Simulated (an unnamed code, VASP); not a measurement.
**One calculation of Se, two programs**

File INCAR:

```
SYSTEM = Se
PREC     = Accurate       ! precision mode
ENCUT    = 600            ! plane-wave cutoff, eV
EDIFF    = 1E-6           ! SCF threshold, eV
ISMEAR   = 0              ! smearing method
SIGMA    = 0.02           ! smearing width, eV
LREAL    = .False.        ! projectors in reciprocal space
LASPH    = .True.         ! aspherical terms in the spheres
NELM     = 60             ! most SCF steps
ALGO     = Normal         ! electronic algorithm
ISIF     = 3              ! what is computed and relaxed
LWAVE    = .False.        ! write WAVECAR
LCHARG   = .False.        ! write CHGCAR
GGA      = CA             ! functional
IBRION   = 2              ! ionic algorithm
NSW      = 100            ! ionic steps
EDIFFG   = -0.005         ! ionic threshold
```

The input KPOINTS:

```
regular mesh
0
Gamma
  9 9 6
  0 0 0
```

File POSCAR:

```
Se
1.0
    4.3662000000      0.0000000000      0.0000000000
   -2.1831000000      3.7812401180      0.0000000000
    0.0000000000      0.0000000000      4.9536000000
Se
3
Direct
    0.2254000000      0.0000000000      0.3333333333
    0.0000000000      0.2254000000      0.6666666667
    0.7746000000      0.7746000000      0.0000000000
```

Input for the unnamed code:

```yaml
crystal:
  lattice:
    - [4.3662, 0.0, 0.0]
    - [-2.1831, 3.781240118, 0.0]
    - [0.0, 0.0, 4.9536]
  atoms:
    - { symbol: Se, position: [0.2254, 0.0, 0.3333333333] }
    - { symbol: Se, position: [0.0, 0.2254, 0.6666666667] }
    - { symbol: Se, position: [0.7746, 0.7746, 0.0] }
basis:
  ecutwfc: 420
kpoints:
  mp_grid: { grid: [9, 9, 6] }
hamiltonian:
  xc: lda
scf:
  occupations: { method: gaussian, width: 0.02 }
output:
  forces: true
  stress: true
  eigenvalues: true
  write_density: true
  write_potential: true
  elf: true
  volumetric_format: npy
relax:
  adjacent_minimum: "off"
  f_tol: 0.005
  max_steps: 80
  cell: { stress_tol: 0.05 }
```

Alike in both runs: task relaxation of cell and atoms; functional LDA; k mesh 9 × 9 × 6; occupations gaussian, width 0.02 eV; no spin polarisation.

|  | VASP | unnamed code |
| --- | --- | --- |
| version | VASP 6.6.1 | unnamed code |
| potentials or method | VASP PAW LDA potentials, release 64 (Se), cutoff 600 eV | scalar-relativistic, plane waves, PAW |
| valence electrons in the cell | 18 | 48 |

VASP gave:

```
gap on the k mesh at the Fermi level, each at its own relaxed structure (eV)  : 0.27
relaxed volume (Å³/atom)                                                      : 23.03
relaxed length of the cell vector where the two differ most in proportion (Å) : 5.126
```

Problem. What did the unnamed code give for the same quantities?

Solution. gap on the k mesh at the Fermi level, each at its own relaxed structure (eV): 0.29; relaxed volume (Å³/atom): 23.04; relaxed length of the cell vector where the two differ most in proportion (Å): 5.118.

LDA's correlation is that of Perdew and Zunger in VASP and of Perdew and Wang (1992) in the unnamed code. VASP's potentials hold 18 valence electrons a cell and the unnamed code's 48, so a difference there can come from the potentials and not from the codes.

Noted on VASP's run: the volume moved by over 15 %.

Run times:

- unnamed code: 57 s of wall time on 4 threads of an Intel Xeon at 2.5 GHz (Skylake/Cascade Lake), started by `dft run input.yaml --threads 4 --pin off --max-ram 10240MiB --backend cpu --events-out ev --progress --plain --runs-dir out`.

Each run was timed once on a shared host, so it is rough. The unnamed code's time covers its whole relaxation, of 8 steps. The unnamed code was a development build.
